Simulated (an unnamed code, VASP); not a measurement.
**Two plane-wave programs on TiW2N3**

INCAR

```
ALGO = Normal
EDIFF = 1E-6
EDIFFG = -0.01
ENCUT = 600
GGA = PE
IBRION = 2
ISIF = 3
ISMEAR = 0
LASPH = T
LCHARG = F
LREAL = F
LWAVE = F
NELM = 60
NSW = 100
PREC = Accurate
SIGMA = 0.1
```

KPOINTS

```
k-points
0
Gamma
  12 12 14
```

POSCAR

```
TiW2N3
1.0
    4.9744198000      0.0000000000      0.0000000000
   -2.4872099000      4.3079739000      0.0000000000
    0.0000000000      0.0000000000      2.8143649000
Ti W N
1 2 3
Direct
    0.0000000000      0.0000000000      0.5000000000
    0.6666667000      0.3333333000      0.5000000000
    0.3333333000      0.6666667000      0.5000000000
    0.6675790000      0.0000000000      0.0000000000
    0.3324210000      0.3324210000      0.0000000000
    0.0000000000      0.6675790000      0.0000000000
```

Input for the unnamed code:

```yaml
crystal:
  lattice:
    - [4.9744198, 0.0, 0.0]
    - [-2.4872099, 4.3079739, 0.0]
    - [0.0, 0.0, 2.8143649]
  atoms:
    - { symbol: Ti, position: [0.0, 0.0, 0.5] }
    - { symbol: W, position: [0.6666667, 0.3333333, 0.5] }
    - { symbol: W, position: [0.3333333, 0.6666667, 0.5] }
    - { symbol: "N", position: [0.667579, 0.0, 0.0] }
    - { symbol: "N", position: [0.332421, 0.332421, 0.0] }
    - { symbol: "N", position: [0.0, 0.667579, 0.0] }
basis:
  ecutwfc: 420
kpoints:
  mp_grid: { grid: [12, 12, 14] }
hamiltonian:
  xc: pbe
scf:
  occupations: { method: gaussian, width: 0.1 }
output:
  forces: true
  stress: true
  eigenvalues: true
  write_density: true
  write_potential: true
  elf: true
  volumetric_format: npy
relax:
  adjacent_minimum: "off"
  f_tol: 0.01
  max_steps: 80
  cell: { stress_tol: 0.05 }
```

Alike in both runs: task relaxation of cell and atoms; functional PBE; k mesh 12 × 12 × 14; occupations gaussian, width 0.1 eV; no spin polarisation.

|  | VASP | unnamed code |
| --- | --- | --- |
| version | VASP 6.6.1 | unnamed code |
| potentials or method | VASP PAW PBE potentials, release 64 (Ti_sv, W_sv, N) | scalar-relativistic, plane waves, PAW |
| plane-wave cutoff (eV) | 600 | 420 |
| valence electrons in the cell | 55 | 55 |

The unnamed code gave:

```
gap on the k mesh at the Fermi level, each at its own relaxed structure (eV)  : none
relaxed volume (Å³/atom)                                                      : 10.05
relaxed length of the cell vector where the two differ most in proportion (Å) : 2.814
```

Task: What did VASP give for the same quantities?

Result: gap on the k mesh at the Fermi level, each at its own relaxed structure (eV): none; relaxed volume (Å³/atom): 10.08; relaxed length of the cell vector where the two differ most in proportion (Å): 2.818.

A gap of «none» marks a metal or a gap that the smearing closes.

Spin-orbit coupling is off throughout.

Cost of the runs:

- unnamed code: 9.4 s of wall time on 4 threads of an Intel Xeon 6975P-C (Granite Rapids), started by `dft run input.yaml --threads 4 --pin off --max-ram 8192MiB --backend cpu --events-out ev --progress --plain --runs-dir out`.

Each run was timed once on a host shared with other jobs, which can slow it. The unnamed code's time covers its whole relaxation, of 2 steps. The unnamed code was a development build.
